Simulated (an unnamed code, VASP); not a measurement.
## PtS2: VASP beside the unnamed code

INCAR

```
PREC     = Accurate       # precision mode
ENCUT    = 570            # plane-wave cutoff, eV
EDIFF    = 1E-6           # SCF threshold, eV
ISMEAR   = -1             # smearing method
SIGMA    = 0.05           # smearing width, eV
LREAL    = F              # projectors in reciprocal space
LASPH    = T              # aspherical terms in the spheres
NELM     = 200            # most SCF steps
ALGO     = Normal         # electronic algorithm
ISIF     = 2              # what is computed and relaxed
LWAVE    = F              # write WAVECAR
LCHARG   = F              # write CHGCAR
LMAXMIX  = 4              # l up to which the mixer works
LDAU     = T              # DFT+U
LDAUTYPE = 2            
LDAUL    = 2 -1           # shell
LDAUU    = 2 0            # U, eV
LDAUJ    = 0 0          
LDAUPRINT= 1            
GGA      = PS             # functional
NBANDS   = 22             # bands
GGA_COMPAT= F
```

File KPOINTS:

```
Automatic mesh
0
Gamma
  9 9 5
```

The input POSCAR:

```
PtS2
1.0
    3.5432000000      0.0000000000      0.0000000000
   -1.7716000000      3.0685012107      0.0000000000
    0.0000000000      0.0000000000      5.0388000000
Pt S
1 2
Direct
    0.0000000000      0.0000000000      0.0000000000
    0.6666666667      0.3333333333      0.7730000000
    0.3333333333      0.6666666667      0.2270000000
```

File input.yaml:

```yaml
crystal:
  lattice:
    - [3.5432, 0.0, 0.0]
    - [-1.7716, 3.0685012107, 0.0]
    - [0.0, 0.0, 5.0388]
  atoms:
    - { symbol: Pt, position: [0.0, 0.0, 0.0] }
    - { symbol: S, position: [0.6666666667, 0.3333333333, 0.773] }
    - { symbol: S, position: [0.3333333333, 0.6666666667, 0.227] }
hamiltonian:
  xc: pbesol
  pseudopotentials: { kind: paw }
  hubbard: { sites: [{ species: Pt, l: d, u_eff: 2.0 }] }
kpoints:
  mp_grid: { grid: [9, 9, 5] }
scf:
  occupations: { method: fermi_dirac, width: 0.05 }
  n_extra_bands: 7
output:
  forces: true
  stress: true
  eigenvalues: true
  dos: { projected: true, de: 0.05, nscf_kmesh: { grid: [14, 14, 8] } }
```

Alike in both runs: functional PBEsol; k mesh 9 × 9 × 5; occupations fermi-dirac, width 0.05 eV; no spin polarisation; Hubbard terms Pt d U = 2.0 eV.

```csv
,VASP,unnamed code
version,VASP 6.6.1,unnamed code
potentials or method,"VASP PAW PBE potentials, release 64 (Pt_sv_GW, S)",unnamed-code PAW
plane-wave cutoff (eV),570,420
valence electrons in the cell,30,30
task,single point,projected density of states
```

The unnamed code gave:

```
gap on the k mesh at the Fermi level (eV)                     : 0.94
least direct gap on the mesh (eV)                             : 1.00
pressure (GPa)                                                : 6.6
traceless stress, the component that is largest in VASP (GPa) : -0.47
rms of the force components (eV/Å)                            : 0.474
```

Task: Estimate VASP's values.

Result: gap on the k mesh at the Fermi level (eV): 1.00; least direct gap on the mesh (eV): 1.05; pressure (GPa): 5.4; traceless stress, the component that is largest in VASP (GPa): 0.07; rms of the force components (eV/Å): 0.447.

VASP's potentials were made for PBE, not for PBEsol. The programs project onto different local orbitals, so the same U acts differently, and such runs can settle in different states. Atom by atom the forces differ by 0.026 eV/Å (rms over components).

Spin-orbit coupling is off throughout. Noted on the unnamed code's run: odd divisions of the mesh miss points on the zone boundary, where band edges often lie, so the gap on the mesh can be too wide.

Run times:

- unnamed code: 5.5 s of wall time on 2 threads of an Arm Neoverse V2, started by `dft run input.yaml --threads 2 --pin off --max-ram 5632MiB --backend cpu --events-out ev --progress --plain --runs-dir out`.

Each time is that of a single run on a host shared with other jobs, which can slow it. A time includes anything else that the run computed. The unnamed code was a development build. These times show the scale of the cost.
